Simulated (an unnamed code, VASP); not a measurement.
**One calculation of HC6, two programs**

The input INCAR:

```
SYSTEM = HC6
PREC = Accurate ; ENCUT = 520
EDIFF = 1E-6 ; ISMEAR = 0
SIGMA = 0.1 ; LREAL = .FALSE.
LASPH = .TRUE. ; NELM = 120
ALGO = Normal ; ISIF = 2
LWAVE = .FALSE. ; LCHARG = .FALSE.
LDIPOL = .TRUE. ; IDIPOL = 3
DIPOL = 0.5 0.5 0.314 ; GGA = PE
NBANDS = 38 ; GGA_COMPAT = .FALSE.
NELMDL = -8
```

The input KPOINTS:

```
Automatic mesh
0
G
  6 3 1
  0 0 0
```

File POSCAR:

```
HC6
1.0
    4.9326910638      0.0000000000      0.0000000000
    0.0000000000      8.5222964205      0.0000000000
    0.0000000000      0.0000000000     22.9416055954
C H
12 2
Direct
    0.0000000000      0.0000000000      0.1743557130
    0.5000000000      0.0000000000      0.1743557130
    0.2500000000      0.0000000000      0.2053898368
    0.7500000000      0.0000000000      0.2053898368
    0.2500000000      0.0000000000      0.2674580844
    0.7500000000      0.0000000000      0.2674580844
    0.0000000000      0.0000000000      0.2977124344
    0.5000000000      0.0000000000      0.2977124344
    0.0000000000      0.0000000000      0.3626190265
    0.5000000000      0.0000000000      0.3626190265
    0.2500000000      0.0000000000      0.3897550046
    0.7500000000      0.0000000000      0.3897550046
    0.0318459804      1.0000000000      0.5030862181
    0.2181540196      1.0000000000      0.5030862181
```

Input for the unnamed code:

```yaml
crystal:
  lattice:
    - [4.9326910638, 0.0, 0.0]
    - [0.0, 8.5222964205, 0.0]
    - [0.0, 0.0, 22.9416055954]
  atoms:
    - { symbol: C, position: [0.0, 0.0, 0.174355713] }
    - { symbol: C, position: [0.5, 0.0, 0.174355713] }
    - { symbol: C, position: [0.25, 0.0, 0.2053898368] }
    - { symbol: C, position: [0.75, 0.0, 0.2053898368] }
    - { symbol: C, position: [0.25, 0.0, 0.2674580844] }
    - { symbol: C, position: [0.75, 0.0, 0.2674580844] }
    - { symbol: C, position: [0.0, 0.0, 0.2977124344] }
    - { symbol: C, position: [0.5, 0.0, 0.2977124344] }
    - { symbol: C, position: [0.0, 0.0, 0.3626190265] }
    - { symbol: C, position: [0.5, 0.0, 0.3626190265] }
    - { symbol: C, position: [0.25, 0.0, 0.3897550046] }
    - { symbol: C, position: [0.75, 0.0, 0.3897550046] }
    - { symbol: H, position: [0.0318459804, 1.0, 0.5030862181] }
    - { symbol: H, position: [0.2181540196, 1.0, 0.5030862181] }
basis:
  ecutwfc: 420
kpoints:
  mp_grid: { grid: [6, 3, 1] }
hamiltonian:
  xc: pbe
  pseudopotentials: { kind: paw, paw: { folder: soft_1 } }
scf:
  occupations: { method: gaussian, width: 0.1 }
output:
  forces: true
  eigenvalues: true
  write_density: true
  write_potential: true
  elf: true
  volumetric_format: npy
efield:
  axis: 3
  dipole_correction: true
  ramp_width: 0.04
```

Alike in both runs: task single point; functional PBE; k mesh 6 × 3 × 1; occupations gaussian, width 0.1 eV; no spin polarisation.

```csv
,VASP,unnamed code
version,VASP 6.6.1,unnamed code
potentials or method,"VASP PAW PBE potentials, release 64 (C, H)","scalar-relativistic, plane waves, PAW"
plane-wave cutoff (eV),520,420
valence electrons in the cell,50,50
```

|  | VASP | unnamed code | unnamed code less VASP |
| --- | --- | --- | --- |
| gap on the k mesh at the Fermi level (eV) | 0.06 | 0.06 | -0.002 |
| least direct gap on the mesh (eV) | 0.06 | 0.06 | -0.002 |
| rms of the force components (eV/Å) | 1.123 | 1.127 | +0.0043 |

Atom by atom the forces differ by 0.015 eV/Å (rms over components). With one functional, cell and mesh, what is left measures potentials, basis and numerics. The unnamed code's warnings: xc potential rough in thin density.

Cost of the runs:

- unnamed code: 47 s of wall time on 1 thread of an Arm Neoverse V2, started by `dft run input.yaml --threads 1 --pin off --max-ram 3072MiB --backend cpu --events-out ev --progress --plain --runs-dir out`.

Each run was timed once on a host shared with other jobs, which can slow it. A time includes anything else that the run computed. The unnamed code was a development build.
